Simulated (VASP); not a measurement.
# Co (P6_3/mmc) in VASP: further runs

Aim: see how the results for Co move with the level of theory and the settings. Levels: LDA, revPBE+D3(BJ). Tasks: single point, relaxation of cell and atoms.

All numbers are computed with VASP 6.6.1; they aren't measurements. Logs are shortened: lines on timing, memory, paths and dates and some standing lists are left out, and cuts for length are marked.

## (1) The cell of the first run

Symmetry: P6_3/mmc, No. 194, hexagonal system. Conventional cell: a = 2.427 Å, b = 2.427 Å, c = 3.918 Å, α = 90.00°, β = 90.00°, γ = 120.00°. Co (site symmetry -6m2) has 12 Co at 2.41 to 2.43 Å within 3.2 Å.

## (2) Single point, LDA, collinear spin, ferromagnetic start

File INCAR:

```
PREC     = Accurate       # precision mode
ENCUT    = 690            # plane-wave cutoff, eV
EDIFF    = 1E-6           # SCF threshold, eV
ISMEAR   = -1             # smearing method
SIGMA    = 0.1            # smearing width, eV
LREAL    = F              # projectors in reciprocal space
LASPH    = T              # aspherical terms in the spheres
NELM     = 200            # most SCF steps
ALGO     = Normal         # electronic algorithm
ISIF     = 2              # what is computed and relaxed
LWAVE    = F              # write WAVECAR
LCHARG   = F              # write CHGCAR
ISPIN    = 2              # spin polarisation
MAGMOM   = 2.5 2.5        # initial moments
LORBIT   = 11             # projections on sites
LMAXMIX  = 4              # l up to which the mixer works
GGA      = CA             # functional
NBANDS   = 28             # bands
GGA_COMPAT= F
```

File KPOINTS:

```
Automatic mesh
0
Gamma
  12 12 7
```

File POSCAR:

```
Co
1.0
    2.4268918462      0.0000000000      0.0000000000
   -1.2134459231      2.1017499911      0.0000000000
    0.0000000000      0.0000000000      3.9176267386
Co
2
Direct
    0.3333333333      0.6666666667      0.2500000000
    0.6666666667      0.3333333333      0.7500000000
```

Potentials or basis: VASP PAW LDA potentials, release 64 (Co_sv).

On the command line:

```
$ cat potpaw_LDA.64/Co_sv/POTCAR > POTCAR
$ mpirun -np 1 vasp_std > vasp.out
```

OUTCAR:

```text
PREC = Accurate
   ENCUT = 690
   EDIFF = 1E-6
   ISMEAR = -1
   LREAL = F
   LASPH = T
   NELM = 200
   ISIF = 2
   ISPIN = 2
   LORBIT = 11
   GGA = CA

 ion  position               nearest neighbor table
   1  0.333  0.667  0.250-   2 2.41   2 2.41   2 2.41   2 2.41   2 2.41   2 2.41
   2  0.667  0.333  0.750-   1 2.41   1 2.41   1 2.41   1 2.41   1 2.41   1 2.41

  LATTYP: Found a hexagonal cell.
 ALAT       =     2.4268918462
 C/A-ratio  =     1.6142568301

  Lattice vectors:

 A1 = (   2.4268918462,   0.0000000000,   0.0000000000)
 A2 = (  -1.2134459231,   2.1017499911,   0.0000000000)
 A3 = (   0.0000000000,   0.0000000000,   3.9176267386)

Analysis of symmetry for initial positions (statically):
=====================================================================
 Subroutine PRICEL returns:
 Original cell was already a primitive cell.

 Routine SETGRP: Setting up the symmetry group for a
 hexagonal supercell.

 Subroutine GETGRP returns: Found 24 space group operations
 (whereof 12 operations were pure point group operations)
 out of a pool of 24 trial point group operations.

The static configuration has the point symmetry D_3d.
 The point group associated with its full space group is D_6h.

Analysis of symmetry for dynamics (positions and initial velocities):
=====================================================================
 Subroutine PRICEL returns:
 Original cell was already a primitive cell.

 Routine SETGRP: Setting up the symmetry group for a
 hexagonal supercell.

 Subroutine GETGRP returns: Found 24 space group operations
 (whereof 12 operations were pure point group operations)
 out of a pool of 24 trial point group operations.

The dynamic configuration has the point symmetry D_3d.
 The point group associated with its full space group is D_6h.

Analysis of structural, dynamic, and magnetic symmetry:
=====================================================================
 Subroutine PRICEL returns:
 Original cell was already a primitive cell.

 Routine SETGRP: Setting up the symmetry group for a
 hexagonal supercell.

 Subroutine GETGRP returns: Found 24 space group operations
 (whereof 12 operations were pure point group operations)
 out of a pool of 24 trial point group operations.

The overall configuration has the point symmetry D_3d.
 The point group associated with its full space group is D_6h.

 Subroutine INISYM returns: Found 24 space group operations
 (whereof 12 operations are pure point group operations),
[... 115 lines left out ...]
     AMIX     =   0.40;   BMIX     =  1.00
     AMIX_MAG =   1.60;   BMIX_MAG =  1.00
  volume/ion in A,a.u.               =       9.99        67.43
  Fermi-wavevector in a.u.,A,eV,Ry     =   1.954413  3.693305 51.970572  3.819729
  Thomas-Fermi vector in A             =   2.981000
   LORBIT       =     11    0 simple, 1 ext, 2 COOP (PROOUT), +10 PAW based schemes
   GGA     = CA    functional components
   LHFCALC =     F    Hartree Fock is set to
   AEXX    =    0.0000 exact exchange contribution
   IVDW    =     0    specifies the selected vdW correction
   LEPSILON=     F    determine dielectric tensor
   LRPA    =     F    only Hartree local field effects (RPA)
 spin polarized calculation
  energy-cutoff  :      690.00
  volume of cell :       19.98
 maximum number of plane-waves:       836
 NGX is ok and might be reduce to    24

 number of electron      33.9999979 magnetization       2.8456089

 Free energy of the ion-electron system (eV)
  ---------------------------------------------------
  ext. energy  EPLUGINS =         0.00000000
  ---------------------------------------------------
  free energy    TOTEN  =       -16.38847909 eV

  energy without entropy =      -16.31232933  energy(sigma->0) =      -16.35040421

 E-fermi :  12.8756     XC(G=0): -14.8537

 val. band max:       12.8575283339   @ k =   0.3333   0.0833   0.4286
 cond. band min:      12.8837480465   @ k =   0.2500   0.0833   0.0000
 fundamental gap:      0.0262197126
 Fermi energy:        12.8755770000

 spin component 1

 k-point     1 :       0.0000    0.0000    0.0000
  band No.  band energies     occupation
      1     -81.9856      1.00000
      2     -81.8986      1.00000
      3     -46.0037      1.00000
      4     -45.6139      1.00000
      5     -45.6139      1.00000
      6     -45.5483      1.00000
[... 733 lines left out ...]
     27      37.3309      0.00000
     28      38.8253      0.00000

 [... further k-points ...]

 spin component 2

 k-point     1 :       0.0000    0.0000    0.0000
  band No.  band energies     occupation
      1     -80.3168      1.00000
      2     -80.2249      1.00000
      3     -44.4002      1.00000
      4     -43.9964      1.00000
      5     -43.9964      1.00000
      6     -43.9270      1.00000
[... 733 lines left out ...]
     27      37.7752      0.00000
     28      39.2463      0.00000

 [... further k-points ...]

------------------------ aborting loop because EDIFF is reached ----------------------------------------

  FORCE on cell =-STRESS in cart. coord.  units (eV):
  Direction    XX          YY          ZZ          XY          YZ          ZX
  --------------------------------------------------------------------------------------
  -------------------------------------------------------------------------------------
  Total       -0.1969181     -0.1969181     -0.2215526      0.0000000      0.0000000      0.0000000
  in kB      -15.7885277    -15.7885277    -17.7636776      0.0000000      0.0000000      0.0000000
  external PRESSURE =     -16.4469110 kB  Pullay stress =       0.0000000 kB

 VOLUME and BASIS-vectors are now :
 -----------------------------------------------------------------------------
  energy-cutoff  :      690.00
  volume of cell :       19.98
      direct lattice vectors                 reciprocal lattice vectors
     2.426891846  0.000000000  0.000000000     0.412049676  0.237896992  0.000000000
    -1.213445923  2.101749991  0.000000000     0.000000000  0.475793983  0.000000000
     0.000000000  0.000000000  3.917626739     0.000000000  0.000000000  0.255256579

 POSITION                                       TOTAL-FORCE (eV/Angst)
 -----------------------------------------------------------------------------------
     -0.00000      1.40117      0.97941        -0.000000      0.000000      0.000000
      1.21345      0.70058      2.93822         0.000000      0.000000      0.000000
 -----------------------------------------------------------------------------------
    total drift:                                0.000000     -0.000000      0.000000

  FREE ENERGIE OF THE ION-ELECTRON SYSTEM (eV)
  ---------------------------------------------------
  free  energy   TOTEN  =       -16.3884790935 eV

  energy  without entropy=      -16.3123293259  energy(sigma->0) =      -16.35040421

 total charge

# of ion       s       p       d       tot
------------------------------------------
    1        2.265   6.139   6.734  15.138
    2        2.265   6.139   6.734  15.138
--------------------------------------------------
tot          4.529  12.279  13.468  30.276

 magnetization (x)

# of ion       s       p       d       tot
------------------------------------------
    1       -0.005  -0.010   1.466   1.451
    2       -0.005  -0.010   1.466   1.451
--------------------------------------------------
tot         -0.010  -0.020   2.932   2.903
```

It took 45 s on 1 thread of Intel Xeon 6975P-C (Granite Rapids), shared host; peak memory 0.2 GiB.

Results:

```
Free energy                                           : -16.3885 eV
Pressure                                              : -1.6 GPa
Net moment                                            : 2.85 μB per cell
Site moments                                          : Co +1.45 μB
Valence electrons inside the program's atomic spheres : Co 15.14
```

Stress tensor (GPa, compression positive):
```
-1.58  0.00  0.00
 0.00 -1.58  0.00
 0.00  0.00 -1.78
```

## (3) Relaxation of cell and atoms, revPBE+D3(BJ), collinear spin, ferromagnetic start

This run uses another cell than the first one, of 11.08 Å³/atom.

File INCAR:

```
  PREC = Accurate
  ENCUT = 690
  EDIFF = 1E-7
  ISMEAR = -1
  SIGMA = 0.1
  LREAL = F
  LASPH = T
  NELM = 200
  ALGO = Normal
  ISIF = 3
  LWAVE = F
  LCHARG = F
  ISPIN = 2
  MAGMOM = 2.5 2.5
  LORBIT = 11
  LMAXMIX = 4
  GGA = RE
  IVDW = 12
  IBRION = 2
  NSW = 80
  EDIFFG = -0.01
  GGA_COMPAT = F
  NELMIN = 4
```

File KPOINTS:

```
regular mesh
0
Gamma
  12 12 7
```

File POSCAR:

```
Co
1.0
    2.5074000000      0.0000000000      0.0000000000
   -1.2537000000      2.1714700000      0.0000000000
    0.0000000000      0.0000000000      4.0699000000
Co
2
Direct
    0.3333333333      0.6666666667      0.2500000000
    0.6666666667      0.3333333333      0.7500000000
```

Potentials or basis: VASP PAW PBE potentials, release 64 (Co_sv).

On the command line:

```
$ cat potpaw_PBE.64/Co_sv/POTCAR > POTCAR
$ mpirun -np 1 vasp_std > vasp.out
```

It took 8.1 min on 1 thread of Intel Xeon 6975P-C (Granite Rapids), shared host; peak memory 0.24 GiB.

The run converged. Its results:

```yaml
Free_energy: -15.0797 eV
Relaxed_volume: 10.42 Å³/atom
Relaxed_cell: a = 2.460 Å, b = 2.460 Å, c = 3.976 Å, α = 90.00°, β = 90.00°, γ = 120.00°
Space_group_after_relaxing_to_0.1_Å: P6_3/mmc (No. 194)
Energy_gained_by_relaxing: 27.5 meV/atom
Ionic_steps: 5
Pressure_after_relaxing: 0.1 GPa
Net_moment: 3.17 μB per cell
Site_moments: Co +1.66 μB
Valence_electrons_inside_the_program's_atomic_spheres: Co 15.09
Dispersion_energy_per_atom: -0.835 eV
```

The path:
| step | energy change (eV) | largest force (eV/Å) | pressure (GPa) | volume (Å³) |
| --- | --- | --- | --- | --- |
| 1 | 0.0000 | 0.0000 | -12.73 | 22.16 |
| 2 | 0.0238 | 0.0000 | 19.27 | 19.45 |
| 3 | -0.0549 | 0.0000 | -0.16 | 20.87 |
| 4 | -0.0549 | 0.0000 | 0.11 | 20.84 |
| 5 | -0.0550 | 0.0000 | 0.12 | 20.84 |

Final structure:
```
CELL_PARAMETERS angstrom
2.46034 0.00000 0.00000
-1.23017 2.13071 0.00000
0.00000 0.00000 3.97603
ATOMIC_POSITIONS crystal
Co 0.33333 0.66667 0.25000
Co 0.66667 0.33333 0.75000
```

Levels at points of the mesh, in eV from the Fermi level:
Spin up:
| k point | band 15 | band 16 | band 17 | band 18 | band 19 | band 20 | band 21 | band 22 | band 23 | band 24 |
| --- | --- | --- | --- | --- | --- | --- | --- | --- | --- | --- |
| (0.00, 0.00, 0.00) | -2.34 | -1.97 | -1.97 | -0.79 | -0.79 | -0.18 | 6.69 | 22.13 | 25.09 | 25.09 |
| (0.50, 0.00, 0.00) | -2.24 | -0.65 | -0.55 | -0.49 | 1.37 | 3.48 | 9.96 | 10.66 | 13.02 | 14.43 |
Spin down:
```tsv
k point	band 12	band 13	band 14	band 15	band 16	band 17	band 18	band 19
(0.00, 0.00, 0.00)	-1.03	-1.03	-0.63	-0.63	-0.28	-0.19	-0.19	1.12
(0.50, 0.00, 0.00)	-2.02	-1.20	-1.11	-0.66	1.26	1.40	1.44	2.65
```

Caveat: the PAW data sets were made with another functional, which shifts forces and pressure a little.
